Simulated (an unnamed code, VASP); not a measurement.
**LiBr: VASP beside the unnamed code**

Contents of INCAR:

```
SYSTEM = LiBr
PREC = Accurate
ENCUT = 750
EDIFF = 1E-6
ISMEAR = 0
SIGMA = 0.01
LREAL = .False.
LASPH = .True.
NELM = 120
ALGO = Normal
ISIF = 2
LWAVE = .False.
LCHARG = .True.
GGA = PE
IVDW = 13
LELF = .True.
LVHAR = .True.
NBANDS = 12
GGA_COMPAT = .False.
```

Contents of KPOINTS:

```
Automatic mesh
0
Gamma
  4 4 4
  0 0 0
```

POSCAR

```
LiBr
1.0
    0.0000000000      2.7506500000      2.7506500000
    2.7506500000      0.0000000000      2.7506500000
    2.7506500000      2.7506500000      0.0000000000
Li Br
1 1
Direct
    0.0000000000      0.0000000000      0.0000000000
    0.5000000000      0.5150000000      0.5000000000
```

Input for the unnamed code:

```yaml
crystal:
  lattice:
    - [0.0, 2.75065, 2.75065]
    - [2.75065, 0.0, 2.75065]
    - [2.75065, 2.75065, 0.0]
  atoms:
    - { symbol: Li, position: [0.0, 0.0, 0.0] }
    - { symbol: Br, position: [0.5, 0.515, 0.5] }
basis:
  ecutwfc: 510.0
kpoints:
  mp_grid:
    grid: [4, 4, 4]
hamiltonian:
  xc: pbe
  dispersion: d4
  pseudopotentials:
    kind: paw
scf:
  max_iter: 75
  convergence:
    dr2_threshold: 1.0e-08
  occupations:
    method: fixed
output:
  forces: true
```

Alike in both runs: task single point; functional PBE; dispersion D4; k mesh 4 × 4 × 4; no spin polarisation.

|  | VASP | unnamed code |
| --- | --- | --- |
| version | VASP 6.6.1 | unnamed code |
| potentials or method | VASP PAW PBE potentials, release 64 (Li_sv, Br), cutoff 750 eV | plane waves, PAW |
| occupations | gaussian, width 0.01 eV | fixed |
| valence electrons in the cell | 10 | 10 |

```tsv
	VASP	unnamed code	unnamed code less VASP
gap on the k mesh at the Fermi level (eV)	4.94	4.93	-0.004
rms of the force components (eV/Å)	0.016	0.016	+0.0002
```

Atom by atom the forces differ by 0.000 eV/Å (rms over components).

The k mesh is coarse, so the values compare programs but aren't converged.
